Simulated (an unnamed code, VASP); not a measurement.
## One calculation of Ir, two programs

POSCAR

```
Ir
1.0
    0.0000000000      1.9411115112      1.9411115112
    1.9411115112      0.0000000000      1.9411115112
    1.9411115112      1.9411115112      0.0000000000
Ir
1
Direct
    0.0000000000      0.0000000000      0.0000000000
```

Contents of INCAR.step1:

```
  PREC = Accurate
  ENCUT = 620
  ISMEAR = 0
  SIGMA = 0.1
  LREAL = F
  LASPH = T
  NELM = 120
  NBANDS = 14
  GGA = PE
  ALGO = Normal
  EDIFF = 1E-5
  LWAVE = T
  LCHARG = F
  GGA_COMPAT = F
```

Contents of INCAR.step2:

```
  PREC = Accurate
  ENCUT = 620
  EDIFF = 1E-6
  ISMEAR = 0
  SIGMA = 0.1
  LREAL = F
  LASPH = T
  NELM = 120
  ALGO = Normal
  ISIF = 2
  LWAVE = F
  LCHARG = F
  METAGGA = R2SCAN
  LMIXTAU = T
  NBANDS = 14
  ISTART = 1
  GGA_COMPAT = F
```

The input KPOINTS:

```
regular mesh
0
Gamma
  18 18 18
```

Input for the unnamed code:

```yaml
crystal:
  lattice:
    - [0.0, 1.941111511, 1.941111511]
    - [1.941111511, 0.0, 1.941111511]
    - [1.941111511, 1.941111511, 0.0]
  atoms:
    - { symbol: Ir, position: [0.0, 0.0, 0.0] }
basis:
  ecutwfc: 500
kpoints:
  mp_grid: { grid: [18, 18, 18] }
hamiltonian:
  xc: r2scan
scf:
  occupations: { method: gaussian, width: 0.1 }
output:
  forces: true
  stress: true
  eigenvalues: true
```

Alike in both runs: task single point; functional r2SCAN; k mesh 18 × 18 × 18; occupations gaussian, width 0.1 eV; no spin polarisation.

|  | VASP | unnamed code |
| --- | --- | --- |
| version | VASP 6.6.1 | unnamed code |
| potentials or method | VASP PAW PBE potentials, release 64 (Ir_sv_GW) | scalar-relativistic, plane waves, PAW |
| plane-wave cutoff (eV) | 620 | 500 |
| valence electrons in the cell | 17 | 17 |

VASP gave:

| Item | Value |
| --- | --- |
| gap on the k mesh at the Fermi level (eV) | none |
| pressure (GPa) | -11.2 |

Task: Which values does the unnamed code return?

Result: gap on the k mesh at the Fermi level (eV): none; pressure (GPa): -10.4.

VASP's potentials were made for PBE, not for r2SCAN. A gap of «none» marks a metal or a gap that the smearing closes.

Spin-orbit coupling is off throughout.

Time and hardware:

- unnamed code: 4.2 s of wall time on 1 thread of an Arm Neoverse V2, started by `dft run input.yaml --threads 1 --pin off --max-ram 2560MiB --backend cpu --events-out ev --progress --plain --runs-dir out`.

Each time is that of a single run on a host shared with other jobs, which can slow it. A run may also have computed things that aren't shown. The unnamed code was a development build.
